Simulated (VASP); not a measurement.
PbO:

```
CELL_PARAMETERS angstrom
5.87600 0.00000 0.00000
0.00000 5.47600 0.00000
0.00000 0.00000 4.74300
ATOMIC_POSITIONS crystal
Pb 0.23100 0.01400 0.25000
Pb 0.76900 0.98600 0.75000
Pb 0.23100 0.48600 0.75000
Pb 0.76900 0.51400 0.25000
O 0.86800 0.08200 0.25000
O 0.13200 0.91800 0.75000
O 0.86800 0.41800 0.75000
O 0.13200 0.58200 0.25000
```

| Item | Value |
| --- | --- |
| Program | VASP 6.6.1 |
| Task | relaxation of cell and atoms |
| Functional | PBE |
| Potentials or basis | VASP PAW PBE potentials, release 64 (Pb_d, O) |
| Cutoff | 600 eV |
| k mesh | 4 × 6 × 6 |
| Occupations | fermi-dirac, width 0.02 eV |
| Spin | no spin polarisation |

At the start: pressure 2.3 GPa; volume 19.08 Å³/atom.

**Question.** How do energy, volume and symmetry change on relaxing?

**Answer.** Over 31 steps the energy falls by 59.8 meV/atom and the volume is 21.87 Å³/atom (+14.6 %); space group Pbcm (No. 57, to 0.1 Å) before and after.

The path:
```
step  energy change (eV)  largest force (eV/Å)  pressure (GPa)  volume (Å³)
   1              0.0000                0.9476            2.33       152.62
   2             -0.2236                0.9818           -1.98       158.75
   3             -0.2290                0.9211           -1.49       157.79
   4             -0.3368                0.2052            1.42       155.99
   5             -0.3369                0.2306            1.33       156.04
   6             -0.3938                0.1391            0.91       159.06
   7             -0.4219                0.1789            0.48       163.65
   8             -0.4366                0.1659           -0.71       167.11
   9             -0.4366                0.1592           -0.65       166.94
  10             -0.4494                0.1457            0.16       166.83
  11             -0.4494                0.1492            0.22       166.83
  12             -0.4564                0.1215            0.21       167.67
  13             -0.4614                0.1510            0.26       169.80
  14             -0.4619                0.1322            0.24       169.33
  15             -0.4670                0.1161           -0.05       170.57
  16             -0.4697                0.1085           -0.38       172.11
  17             -0.4737                0.0652            0.10       172.13
  18             -0.4737                0.0687            0.15       172.13
  19             -0.4751                0.0558            0.12       172.60
  20             -0.4769                0.0334            0.07       173.43
  21             -0.4773                0.0447            0.00       175.11
  22             -0.4776                0.0329            0.03       174.45
  23             -0.4784                0.0356           -0.09       174.97
  24             -0.4784                0.0350           -0.09       174.95
  25             -0.4784                0.0282            0.16       174.68
  26             -0.4786                0.0117            0.04       174.82
  27             -0.4786                0.0117            0.04       174.82
  28             -0.4786                0.0214           -0.02       174.89
  29             -0.4786                0.0118            0.03       174.83
  30             -0.4786                0.0113            0.03       174.83
  31             -0.4787                0.0076            0.01       174.94
```

Final structure:
```xyz
8
Lattice="6.2725 0.0000 0.0000 0.0000 5.8139 0.0000 0.0000 0.0000 4.7971" Properties=species:S:1:pos:R:3 pbc="T T T"
Pb    1.3561    5.6939    1.1993
Pb    4.9164    0.1200    3.5978
Pb    1.3561    3.0269    3.5978
Pb    4.9164    2.7870    1.1993
O     5.4722    0.5663    1.1993
O     0.8004    5.2475    3.5978
O     5.4722    2.3406    3.5978
O     0.8004    3.4732    1.1993
```

Time and hardware: the PBE cell relaxation behind this (8 atoms in its input) took 2.5 h on one MPI rank of virtual AMD Turin. The command was `mpirun -np 1 vasp_std > vasp.out`. The host was shared with other jobs, which can slow a run.
